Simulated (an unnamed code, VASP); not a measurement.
# LiTaO3 in VASP and in the unnamed code

```xyz
10
Lattice="2.5695 1.4835 4.5883 -2.5695 1.4835 4.5883 0.0000 -2.9670 4.5883" Properties=species:S:1:pos:R:3 pbc="T T T"
Li    0.0000    0.0000    9.9438
Li    0.0000    0.0000    3.0614
Ta    0.0000    0.0000   13.7731
Ta    0.0000    0.0000    6.8906
O    -0.9333   -1.2712    8.1942
O    -0.6342    1.4438    8.1942
O     1.5675   -0.1726    8.1942
O     0.6342   -1.5231    5.9001
O     1.0020    1.3108    5.9001
O    -1.6362    0.2123    5.9001
```

Change from the starting cell: polar distortion scaled by 0.85.

Alike in both runs: task single point; functional PBEsol; k mesh 6 × 6 × 6; no spin polarisation.

|  | VASP | unnamed code |
| --- | --- | --- |
| version | VASP 6.6.1 | unnamed code |
| potentials or method | VASP PAW PBE potentials, release 64 (Li_sv, Ta_pv, O) | scalar-relativistic, plane waves, PAW |
| plane-wave cutoff (eV) | 750 | 420 |
| occupations | gaussian, width 0.01 eV | fixed |
| valence electrons in the cell | 64 | 68 |

VASP gave:

```
gap on the k mesh at the Fermi level (eV)                     : 3.64
least direct gap on the mesh (eV)                             : 3.67
pressure (GPa)                                                : 1.0
traceless stress, the component that is largest in VASP (GPa) : -0.49
rms of the force components (eV/Å)                            : 0.040
```

Question: Which values does the unnamed code return?

Answer: gap on the k mesh at the Fermi level (eV): 3.69; least direct gap on the mesh (eV): 3.72; pressure (GPa): 0.2; traceless stress, the component that is largest in VASP (GPa): -0.43; rms of the force components (eV/Å): 0.035.

VASP's potentials were made for PBE, not for PBEsol, and the unnamed code warns of the same on its side. Atom by atom the forces differ by 0.034 eV/Å (rms over components). VASP's potentials hold 64 valence electrons a cell and the unnamed code's 68, so a difference there can come from the potentials and not from the codes.

Neither program's run includes spin-orbit coupling.

How long it took:

|  | VASP | unnamed code |
| --- | --- | --- |
| wall time | not given | 2.6 s |
| run on | 1 core | 8 threads |
| processor | virtual AMD Turin | AMD EPYC 9R45 (Zen 5) |
| launch command | `mpirun -np 1 vasp_std > vasp.out` | `dft run input.yaml --threads 8 --pin off --max-ram 22528MiB --backend cpu --events-out ev --progress --plain --runs-dir out` |

Each run was timed once on a host shared with other jobs, which can slow it. A run may also have computed things that aren't shown. The unnamed code was a development build. These times show the scale of the cost.
